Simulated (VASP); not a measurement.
# V (P6_3/mmc) in VASP: single point with PBEsol

Aim: the single point of V with PBEsol.

Program: VASP 6.6.1. These are calculated values, not measurements. Logs are shortened: lines on timing, memory, paths and dates and some standing lists are left out, and cuts for length are marked.

### 1 The cell of the first run

Symmetry: P6_3/mmc, No. 194, hexagonal system. The conventional cell has a = 2.574 Å, b = 2.574 Å, c = 4.641 Å, α = 90.00°, β = 90.00°, γ = 120.00°. V (site symmetry -6m2) has 12 V at 2.57 to 2.76 Å within 3.4 Å.

This isn't the form of V at room conditions, which is bcc.

### 2 Single point, PBEsol

Input file INCAR:

```
SYSTEM = V
ALGO = Normal ; EDIFF = 1E-6
ENCUT = 500 ; GGA = PS
GGA_COMPAT = .FALSE. ; ISIF = 2
ISMEAR = 0 ; LASPH = .TRUE.
LCHARG = .FALSE. ; LREAL = .FALSE.
LWAVE = .FALSE. ; NBANDS = 20
NELM = 120 ; PREC = Accurate
SIGMA = 0.1
```

Input file KPOINTS:

```
k-points
0
G
  18 18 10
  0 0 0
```

Input file POSCAR:

```
V
1.0
    2.5739956130      0.0000000000      0.0000000000
   -1.2869978065      2.2291455900      0.0000000000
    0.0000000000      0.0000000000      4.6413770282
V
2
Direct
    0.3333333333      0.6666666667      0.2500000000
    0.6666666667      0.3333333333      0.7500000000
```

Potentials or basis: VASP PAW PBE potentials, release 64 (V_sv).

Launch:

```
$ cat potpaw_PBE.64/V_sv/POTCAR > POTCAR
$ mpirun -np 1 vasp_std > vasp.out
```

OUTCAR:

```text
SYSTEM = V
   EDIFF = 1E-6
   ENCUT = 500
   GGA = PS
   ISIF = 2
   ISMEAR = 0
   LASPH = .TRUE.
   LREAL = .FALSE.
   NELM = 120
   PREC = Accurate

 ion  position               nearest neighbor table
   1  0.333  0.667  0.250-   2 2.76   2 2.76   2 2.76   2 2.76   2 2.76   2 2.76
   2  0.667  0.333  0.750-   1 2.76   1 2.76   1 2.76   1 2.76   1 2.76   1 2.76

  LATTYP: Found a hexagonal cell.
 ALAT       =     2.5739956130
 C/A-ratio  =     1.8031798519

  Lattice vectors:

 A1 = (   2.5739956130,   0.0000000000,   0.0000000000)
 A2 = (  -1.2869978065,   2.2291455900,   0.0000000000)
 A3 = (   0.0000000000,   0.0000000000,   4.6413770282)

Analysis of symmetry for initial positions (statically):
=====================================================================
 Subroutine PRICEL returns:
 Original cell was already a primitive cell.

 Routine SETGRP: Setting up the symmetry group for a
 hexagonal supercell.

 Subroutine GETGRP returns: Found 24 space group operations
 (whereof 12 operations were pure point group operations)
 out of a pool of 24 trial point group operations.

The static configuration has the point symmetry D_3d.
 The point group associated with its full space group is D_6h.

Analysis of symmetry for dynamics (positions and initial velocities):
=====================================================================
 Subroutine PRICEL returns:
 Original cell was already a primitive cell.

 Routine SETGRP: Setting up the symmetry group for a
 hexagonal supercell.

 Subroutine GETGRP returns: Found 24 space group operations
 (whereof 12 operations were pure point group operations)
 out of a pool of 24 trial point group operations.

The dynamic configuration has the point symmetry D_3d.
 The point group associated with its full space group is D_6h.

 Subroutine INISYM returns: Found 24 space group operations
 (whereof 12 operations are pure point group operations),
 and found     1 'primitive' translations

----------------------------------------------------------------------------------------

                                     Primitive cell

  volume of cell :      26.6313

  direct lattice vectors                    reciprocal lattice vectors
     2.573995613  0.000000000  0.000000000     0.388501051  0.224301186  0.000000000
    -1.286997807  2.229145590  0.000000000     0.000000000  0.448602372  0.000000000
     0.000000000  0.000000000  4.641377028     0.000000000  0.000000000  0.215453301

  length of vectors
     2.573995613  2.573995613  4.641377028     0.448602372  0.448602372  0.215453301

  position of ions in fractional coordinates (direct lattice)
     0.333333333  0.666666667  0.250000000
     0.666666667  0.333333333  0.750000000

  ion indices of the primitive-cell ions
   primitive index   ion index
                 1           1
                 2           2

----------------------------------------------------------------------------------------

 KPOINTS: k-points

Automatic generation of k-mesh.
 Grid dimensions read from file:
 generate k-points for:   18   18   10

 Generating k-lattice:

  Cartesian coordinates                     Fractional coordinates (reciprocal lattice)
     0.021583392  0.012461177  0.000000000     0.055555556 -0.000000000  0.000000000
     0.000000000  0.024922354  0.000000000     0.000000000  0.055555556  0.000000000
     0.000000000  0.000000000  0.021545330     0.000000000  0.000000000  0.100000000

  Length of vectors
     0.024922354  0.024922354  0.021545330

  Shift w.r.t. Gamma in fractional coordinates (k-lattice)
     0.000000000  0.000000000  0.000000000

 Subroutine IBZKPT returns following result:
 ===========================================

 Found    222 irreducible k-points:

 Following reciprocal coordinates:
            Coordinates               Weight
  0.000000  0.000000  0.000000      1.000000
  0.055556  0.000000  0.000000      6.000000
  0.111111  0.000000  0.000000      6.000000
  0.166667  0.000000  0.000000      6.000000
  0.222222 -0.000000  0.000000      6.000000
  0.277778  0.000000  0.000000      6.000000
[... 16 lines left out ...]
  0.333333  0.111111  0.000000     12.000000
  0.388889  0.111111  0.000000     12.000000
 [... further k-points ...]
   k-points           NKPTS =    222   k-points in BZ     NKDIM =    222   number of bands    NBANDS=     20
   number of dos      NEDOS =    301   number of ions     NIONS =      2
   total plane-waves  NPLWV =  14400
   dimension x,y,z NGX =    20 NGY =   20 NGZ =   36
   dimension x,y,z NGXF=    40 NGYF=   40 NGZF=   72
   ions per type =               2
   NGX,Y,Z   is equivalent  to a cutoff of  12.92, 12.92, 12.89 a.u.
   NGXF,Y,Z  is equivalent  to a cutoff of  25.83, 25.83, 25.79 a.u.
 SYSTEM =  V
   PREC   = accura    normal or accurate (medium, high low for compatibility)
   ISTART =      0    job   : 0-new  1-cont  2-samecut
   ICHARG =      2    charge: 1-file 2-atom 10-const
   ISPIN  =      1    spin polarized calculation?
   LNONCOLLINEAR =      F non collinear calculations
   LSORBIT =      F    spin-orbit coupling
   LASPH  =      T    aspherical Exc in radial PAW
   ENCUT  =  500.0 eV  36.75 Ry    6.06 a.u.   4.69  4.69  8.46*2*pi/ulx,y,z
   NELM   =    120;   NELMIN=  2; NELMDL= -5     # of ELM steps
   EDIFF  = 0.1E-05   stopping-criterion for ELM
   LREAL  =      F    real-space projection
   EDIFFG = 0.1E-04   stopping-criterion for IOM
   NSW    =      0    number of steps for IOM
   IBRION =     -1    ionic relax: 0-MD 1-quasi-New 2-CG
   NFREE  =      0    steps in history (QN), initial steepest desc. (CG)
   ISIF   =      2    stress and relaxation
   ISYM   =      2    0-nonsym 1-usesym 2-fastsym
   POTIM  = 0.5000    time-step for ionic-motion
   TEBEG  =    0.0;   TEEND  =   0.0 temperature during run
   PSTRESS=    0.0 pullay stress
   NELECT =      26.0000    total number of electrons
   NUPDOWN=      -1.0000    fix difference up-down
   EMIN   =  10.00;   EMAX   =-10.00  energy-range for DOS
   EFERMI =   0.00;   METHOD = LEGACY
   ISMEAR =     0;   SIGMA  =   0.10  broadening in eV -4-tet -1-fermi 0-gaus
   EFERMI_NEDOS =   21; number of points for ismear=-14 and -15
   IALGO  =     38    algorithm
   IMIX   =      4    mixing-type and parameters
     AMIX     =   0.40;   BMIX     =  1.00
     AMIX_MAG =   1.60;   BMIX_MAG =  1.00
  volume/ion in A,a.u.               =      13.32        89.86
  Fermi-wavevector in a.u.,A,eV,Ry     =   1.624058  3.069025 35.886250  2.637565
  Thomas-Fermi vector in A             =   2.717407
   LORBIT       =      0    0 simple, 1 ext, 2 COOP (PROOUT), +10 PAW based schemes
   GGA     = PS    functional components
   LHFCALC =     F    Hartree Fock is set to
   AEXX    =    0.0000 exact exchange contribution
   IVDW    =     0    specifies the selected vdW correction
   LEPSILON=     F    determine dielectric tensor
   LRPA    =     F    only Hartree local field effects (RPA)
 non-spin polarized calculation
 Gauss-broadening in eV      SIGMA  =   0.10
  energy-cutoff  :      500.00
  volume of cell :       26.63
 maximum number of plane-waves:       691
 NGX is ok and might be reduce to    20

 number of electron      26.0000010 magnetization

 Free energy of the ion-electron system (eV)
  ---------------------------------------------------
  ext. energy  EPLUGINS =         0.00000000
  ---------------------------------------------------
  free energy    TOTEN  =       -18.74156626 eV

  energy without entropy =      -18.72520531  energy(sigma->0) =      -18.73338578

 E-fermi :  10.0720     XC(G=0): -13.1053

 val. band max:       10.0716301847   @ k =   0.4444   0.1111   0.2000
 cond. band min:      10.0727030047   @ k =   0.4444   0.1111   0.3000
 fundamental gap:      0.0010728200
 Fermi energy:        10.0719728225

 k-point     1 :       0.0000    0.0000    0.0000
  band No.  band energies     occupation
      1     -53.6823      2.00000
      2     -53.5497      2.00000
      3     -27.9365      2.00000
      4     -27.1898      2.00000
      5     -27.0582      2.00000
      6     -27.0582      2.00000
[... 12 lines left out ...]
     19      13.0891      0.00000
     20      13.0891      0.00000

 k-point     2 :       0.0556    0.0000    0.0000
  band No.  band energies     occupation
      1     -53.6758      2.00000
      2     -53.5450      2.00000
      3     -27.9269      2.00000
      4     -27.1904      2.00000
      5     -27.0881      2.00000
      6     -27.0662      2.00000
[... 12 lines left out ...]
     19      13.1061      0.00000
     20      13.3676      0.00000

 k-point     3 :       0.1111    0.0000    0.0000
  band No.  band energies     occupation
      1     -53.6570      2.00000
      2     -53.5315      2.00000
      3     -27.8985      2.00000
      4     -27.1925      2.00000
      5     -27.1739      2.00000
      6     -27.1073      2.00000
[... 12 lines left out ...]
     19      13.1442      0.00000
     20      14.0328      0.00000

 k-point     4 :       0.1667    0.0000    0.0000
  band No.  band energies     occupation
      1     -53.6278      2.00000
      2     -53.5109      2.00000
      3     -27.8537      2.00000
      4     -27.3052      2.00000
      5     -27.2373      2.00000
      6     -27.1970      2.00000
[... 12 lines left out ...]
     19      13.1813      0.00000
     20      14.8901      0.00000

 k-point     5 :       0.2222   -0.0000    0.0000
  band No.  band energies     occupation
      1     -53.5913      2.00000
      2     -53.4859      2.00000
      3     -27.7959      2.00000
      4     -27.4659      2.00000
      5     -27.3932      2.00000
      6     -27.2052      2.00000
[... 12 lines left out ...]
     19      13.2048      0.00000
     20      15.8487      0.00000
[... 353 lines left out ...]
      6     -27.2423      2.00000
[... 12 lines left out ...]
     19      13.0526      0.00000
     20      17.2645      0.00000

 k-point    22 :       0.2778    0.1111    0.0000
  band No.  band energies     occupation
      1     -53.5022      2.00000
      2     -53.4307      2.00000
      3     -27.7833      2.00000
      4     -27.7103      2.00000
      5     -27.6415      2.00000
      6     -27.2959      2.00000
[... 12 lines left out ...]
     19      13.5634      0.00000
     20      18.2982      0.00000

 k-point    23 :       0.3333    0.1111    0.0000
  band No.  band energies     occupation
      1     -53.4705      2.00000
      2     -53.4145      2.00000
      3     -27.8984      2.00000
      4     -27.8083      2.00000
      5     -27.5785      2.00000
      6     -27.3393      2.00000
[... 12 lines left out ...]
     19      14.2589      0.00000
     20      18.4168      0.00000

 k-point    24 :       0.3889    0.1111    0.0000
  band No.  band energies     occupation
      1     -53.4483      2.00000
      2     -53.4054      2.00000
      3     -27.9729      2.00000
      4     -27.8720      2.00000
      5     -27.5291      2.00000
      6     -27.3675      2.00000
[... 12 lines left out ...]
     19      14.9513      0.00000
     20      17.6125      0.00000

 [... further k-points ...]

------------------------ aborting loop because EDIFF is reached ----------------------------------------

  FORCE on cell =-STRESS in cart. coord.  units (eV):
  Direction    XX          YY          ZZ          XY          YZ          ZX
  --------------------------------------------------------------------------------------
  -------------------------------------------------------------------------------------
  Total       -0.0041183     -0.0041183      0.0116397     -0.0000000     -0.0000000      0.0000000
  in kB       -0.2477635     -0.2477635      0.7002584     -0.0000000     -0.0000000      0.0000000
  external PRESSURE =       0.0682438 kB  Pullay stress =       0.0000000 kB

 VOLUME and BASIS-vectors are now :
 -----------------------------------------------------------------------------
  energy-cutoff  :      500.00
  volume of cell :       26.63
      direct lattice vectors                 reciprocal lattice vectors
     2.573995613  0.000000000  0.000000000     0.388501051  0.224301186  0.000000000
    -1.286997807  2.229145590  0.000000000     0.000000000  0.448602372  0.000000000
     0.000000000  0.000000000  4.641377028     0.000000000  0.000000000  0.215453301

 POSITION                                       TOTAL-FORCE (eV/Angst)
 -----------------------------------------------------------------------------------
     -0.00000      1.48610      1.16034        -0.000000      0.000000      0.000000
      1.28700      0.74305      3.48103         0.000000     -0.000000      0.000000
 -----------------------------------------------------------------------------------
    total drift:                               -0.000000      0.000000     -0.000000

  FREE ENERGIE OF THE ION-ELECTRON SYSTEM (eV)
  ---------------------------------------------------
  free  energy   TOTEN  =       -18.7415662550 eV

  energy  without entropy=      -18.7252053077  energy(sigma->0) =      -18.73338578
```

Run time: 69 s. Hardware: 1 thread of Intel Xeon 8481C, shared host; peak memory 0.21 GiB.

Results:

| Quantity | Value |
| --- | --- |
| Free energy | -18.7416 eV |
| Pressure | 0.0 GPa |
| Band gap on the k mesh | zero (bands 13 and 14 overlap by 2.32 eV) |

Caveat: the PAW data sets were made with another functional, which shifts forces and pressure a little.
